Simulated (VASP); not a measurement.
Wanted: the native input for a VASP 6.6.1 run.

- Task: single point
- Functional: r2SCAN
- Potentials or basis: VASP PAW PBE potentials, release 64 (La, I)
- Cutoff: 440 eV
- k mesh: 12 × 12 × 1
- Occupations: fermi-dirac, width 0.03 eV
- Spin: no spin polarisation
- Dipole correction: yes
- Further INCAR settings: ALGO = Normal; EDIFF = 1e-06; NBANDS = 20

System: LaI2, a slab with vacuum.

```xyz
3
Lattice="4.2121 0.0000 0.0000 -2.1061 3.6478 0.0000 0.0000 0.0000 20.1621" Properties=species:S:1:pos:R:3 pbc="T T T"
La    0.0000    0.0000   10.0810
I     0.0000    2.4319   12.1621
I     0.0000    2.4319    8.0000
```

This cell differs from its parent crystal: plane stretched by 0.97.

One way to write it, as run:

POSCAR

```
LaI2
1.0
    4.2121357767      0.0000000000      0.0000000000
   -2.1060678884      3.6478165868      0.0000000000
    0.0000000000      0.0000000000     20.1621000000
La I
1 2
Direct
    0.0000000000      0.0000000000      0.5000000000
    0.3333333333      0.6666666667      0.6032160927
    0.3333333333      0.6666666667      0.3967839073
```

INCAR.step1

```
SYSTEM = LaI2
PREC     = Accurate       ! precision mode
ENCUT    = 440            ! plane-wave cutoff, eV
ISMEAR   = -1             ! smearing method
SIGMA    = 0.03           ! smearing width, eV
LREAL    = .False.        ! projectors in reciprocal space
LASPH    = .True.         ! aspherical terms in the spheres
NELM     = 200            ! most SCF steps
LDIPOL   = .True.       
IDIPOL   = 3            
DIPOL    = 0.5 0.5 0.500
NBANDS   = 20             ! bands
GGA      = PE             ! functional
ALGO     = Normal         ! electronic algorithm
EDIFF    = 1E-5           ! SCF threshold, eV
LWAVE    = .True.         ! write WAVECAR
LCHARG   = .False.        ! write CHGCAR
GGA_COMPAT= .False.      
LMAXMIX  = 6              ! l up to which the mixer works
NELMDL   = -8
```

INCAR.step2

```
SYSTEM = LaI2
PREC     = Accurate       ! precision mode
ENCUT    = 440            ! plane-wave cutoff, eV
EDIFF    = 1E-6           ! SCF threshold, eV
ISMEAR   = -1             ! smearing method
SIGMA    = 0.03           ! smearing width, eV
LREAL    = .False.        ! projectors in reciprocal space
LASPH    = .True.         ! aspherical terms in the spheres
NELM     = 200            ! most SCF steps
ALGO     = Normal         ! electronic algorithm
ISIF     = 2              ! what is computed and relaxed
LWAVE    = .False.        ! write WAVECAR
LCHARG   = .False.        ! write CHGCAR
LDIPOL   = .True.       
IDIPOL   = 3            
DIPOL    = 0.5 0.5 0.500
METAGGA  = R2SCAN         ! meta-GGA
LMIXTAU  = .True.       
NBANDS   = 20             ! bands
ISTART   = 1            
GGA_COMPAT= .False.      
LMAXMIX  = 6              ! l up to which the mixer works
```

KPOINTS

```
regular mesh
0
Gamma
  12 12 1
  0 0 0
```

Potentials or basis: VASP PAW PBE potentials, release 64 (La, I).

Run with:

```bash
$ cat potpaw_PBE.64/La/POTCAR potpaw_PBE.64/I/POTCAR > POTCAR
$ cp INCAR.step1 INCAR
$ mpirun -np 1 vasp_std > vasp.out
$ cp INCAR.step2 INCAR
$ mpirun -np 1 vasp_std > vasp.out
```

It gave:

The largest force is 0.310 eV/Å and the band gap on the k mesh is zero (an odd number of electrons rules out a gap without spin polarisation).

Caveat: the cell differs from its parent crystal (plane stretched by 0.97); the PAW data sets were made with another functional, which shifts forces and pressure a little; spin-orbit coupling is left out, which moves the levels of the heavy elements; an odd number of electrons without spin polarisation forces a metal; a magnetic or distorted state may lie lower.

It took 19 min on 1 thread of Intel Xeon 8259CL, with other jobs on the host, peak memory 0.45 GiB.
